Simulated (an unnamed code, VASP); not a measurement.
## One calculation of AgBr, two programs

File INCAR:

```
SYSTEM = AgBr
  PREC = Accurate
  ENCUT = 500
  EDIFF = 1E-6
  ISMEAR = -1
  SIGMA = 0.05
  LREAL = .False.
  LASPH = .True.
  NELM = 120
  ALGO = Normal
  ISIF = 2
  LWAVE = .False.
  LCHARG = .False.
  GGA = PS
  NBANDS = 16
  GGA_COMPAT = .False.
```

Contents of KPOINTS:

```
Automatic mesh
0
Gamma
  8 8 8
  0 0 0
```

POSCAR

```
AgBr
1.0
    0.0000000000      2.8115590699      2.8115590699
    2.8115590699      0.0000000000      2.8115590699
    2.8115590699      2.8115590699      0.0000000000
Ag Br
1 1
Direct
    0.0000000000      0.0000000000      0.0000000000
    0.5000000000      0.5000000000      0.5000000000
```

Contents of input.yaml:

```yaml
crystal:
  lattice:
    - [0.0, 2.8115590699, 2.8115590699]
    - [2.8115590699, 0.0, 2.8115590699]
    - [2.8115590699, 2.8115590699, 0.0]
  atoms:
    - { symbol: Ag, position: [0.0, 0.0, 0.0] }
    - { symbol: Br, position: [0.5, 0.5, 0.5] }
kpoints:
  mp_grid: { grid: [8, 8, 8] }
scf:
  occupations: { method: fermi_dirac, width: 0.05 }
hamiltonian:
  xc: pbesol
  pseudopotentials: { kind: all_electron, lapw: { basis_error: 0.0005 } }
output:
  forces: true
  stress: true
  eigenvalues: true
```

Change from the starting cell: volume scaled by 0.94.

Alike in both runs: task single point; functional PBEsol; k mesh 8 × 8 × 8; occupations fermi-dirac, width 0.05 eV; no spin polarisation.

|  | VASP | unnamed code |
| --- | --- | --- |
| version | VASP 6.6.1 | unnamed code |
| potentials or method | VASP PAW PBE potentials, release 64 (Ag, Br), cutoff 500 eV | all-electron LAPW, scalar-relativistic |

|  | VASP | unnamed code | unnamed code less VASP |
| --- | --- | --- | --- |
| gap on the k mesh at the Fermi level (eV) | 0.50 | 0.50 | +0.001 |
| least direct gap on the mesh (eV) | 2.68 | 2.68 | +0.002 |
| pressure (GPa) | 1.5 | 1.5 | +0.03 |

VASP's potentials were made for PBE, not for PBEsol. The unnamed code ran all-electron here, and VASP with PAW potentials.

Run times:

|  | VASP | unnamed code |
| --- | --- | --- |
| wall time | not given | 9.5 s |
| run on | 1 core | 1 thread |
| processor | AMD EPYC 7R13 (Zen 3) | Arm Neoverse V1 |
| launch command | `mpirun -np 1 vasp_std > vasp.out` | `dft run input.yaml --threads 1 --pin off --max-ram 3072MiB --backend cpu --events-out ev --progress --plain --runs-dir out` |

Each run was timed once on a shared host, so it is rough. A run may also have computed things that aren't shown. The unnamed code was a development build.
